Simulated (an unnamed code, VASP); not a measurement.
**CdSe in VASP and in the unnamed code**

Contents of POSCAR:

```
CdSe
1.0
    4.3021423044      0.0000000000      0.0000000000
   -2.1510711522      3.7257645263      0.0000000000
    0.0000000000      0.0000000000      7.0214577968
Cd Se
2 2
Direct
    0.3333333333      0.6666666667     -0.0278258072
    0.6666666667      0.3333333333      0.4721741928
    0.3333333333      0.6666666667      0.4038258072
    0.6666666667      0.3333333333      0.9038258072
```

Contents of INCAR.step1:

```
ALGO     = Normal         # electronic algorithm
EDIFF    = 1E-4           # SCF threshold, eV
ENCUT    = 520            # plane-wave cutoff, eV
GGA      = PE             # functional
ISMEAR   = 0              # smearing method
LASPH    = T              # aspherical terms in the spheres
LCHARG   = F              # write CHGCAR
LREAL    = F              # projectors in reciprocal space
LWAVE    = T              # write WAVECAR
NBANDS   = 26             # bands
NELM     = 60             # most SCF steps
PREC     = Accurate       # precision mode
SIGMA    = 0.01           # smearing width, eV
```

File INCAR.step2:

```
ALGO     = Normal         # electronic algorithm
EDIFF    = 1E-7           # SCF threshold, eV
ENCUT    = 520            # plane-wave cutoff, eV
ISIF     = 2              # what is computed and relaxed
ISMEAR   = 0              # smearing method
ISTART   = 1            
LASPH    = T              # aspherical terms in the spheres
LCHARG   = F              # write CHGCAR
LMIXTAU  = T            
LREAL    = F              # projectors in reciprocal space
LWAVE    = F              # write WAVECAR
METAGGA  = R2SCAN         # meta-GGA
NBANDS   = 26             # bands
NELM     = 60             # most SCF steps
PREC     = Accurate       # precision mode
SIGMA    = 0.01           # smearing width, eV
```

Contents of KPOINTS:

```
k-points
0
Gamma
  9 9 6
```

Input for the unnamed code:

```yaml
crystal:
  lattice:
    - [4.3021423044, 0.0, 0.0]
    - [-2.1510711522, 3.7257645263, 0.0]
    - [0.0, 0.0, 7.0214577968]
  atoms:
    - { symbol: Cd, position: [0.3333333333, 0.6666666667, -0.0278258072] }
    - { symbol: Cd, position: [0.6666666667, 0.3333333333, 0.4721741928] }
    - { symbol: Se, position: [0.3333333333, 0.6666666667, 0.4038258072] }
    - { symbol: Se, position: [0.6666666667, 0.3333333333, 0.9038258072] }
basis:
  ecutwfc: 500
  xc_grid: 2
kpoints:
  mp_grid: { grid: [9, 9, 6] }
hamiltonian:
  xc: r2scan
  pseudopotentials: { kind: paw, paw: { folder: soft_1 } }
scf:
  occupations: { method: fixed }
output:
  forces: true
  stress: true
  eigenvalues: true
  polarization: {}
```

Change from the starting cell: polar distortion scaled by 0.55.

Alike in both runs: task single point; functional r2SCAN; k mesh 9 × 9 × 6; no spin polarisation.

```csv
,VASP,unnamed code
version,VASP 6.6.1,unnamed code
potentials or method,"VASP PAW PBE potentials, release 64 (Cd, Se)","scalar-relativistic, plane waves, PAW"
plane-wave cutoff (eV),520,500
occupations,"gaussian, width 0.01 eV",fixed
valence electrons in the cell,36,72
```

The unnamed code gave:

| Property | Result |
| --- | --- |
| gap on the k mesh at the Fermi level (eV) | 1.37 |
| least direct gap on the mesh (eV) | 1.37 |
| pressure (GPa) | 3.3 |
| traceless stress, the component that is largest in VASP (GPa) | -5.25 |
| rms of the force components (eV/Å) | 0.431 |

Task: Which values does VASP return?

Result: gap on the k mesh at the Fermi level (eV): 1.37; least direct gap on the mesh (eV): 1.37; pressure (GPa): 3.6; traceless stress, the component that is largest in VASP (GPa): -5.44; rms of the force components (eV/Å): 0.443.

VASP's potentials were made for PBE, not for r2SCAN. Atom by atom the forces differ by 0.011 eV/Å (rms over components). VASP's potentials hold 36 valence electrons a cell and the unnamed code's 72, so a difference there can come from the potentials and not from the codes.

Cost of the runs:

|  | VASP | unnamed code |
| --- | --- | --- |
| wall time | not given | 15 s |
| run on | 1 core | 4 threads |
| processor | Intel Xeon 6975P-C (Granite Rapids) | Intel Xeon 6975P-C (Granite Rapids) |
| launch command | `mpirun -np 1 vasp_std > vasp.out` | `dft run input.yaml --threads 4 --pin off --max-ram 10240MiB --backend cpu --events-out ev --progress --plain --runs-dir out` |

Each time is that of a single run on a shared host, so it is rough. A time includes anything else that the run computed. The unnamed code was a development build.
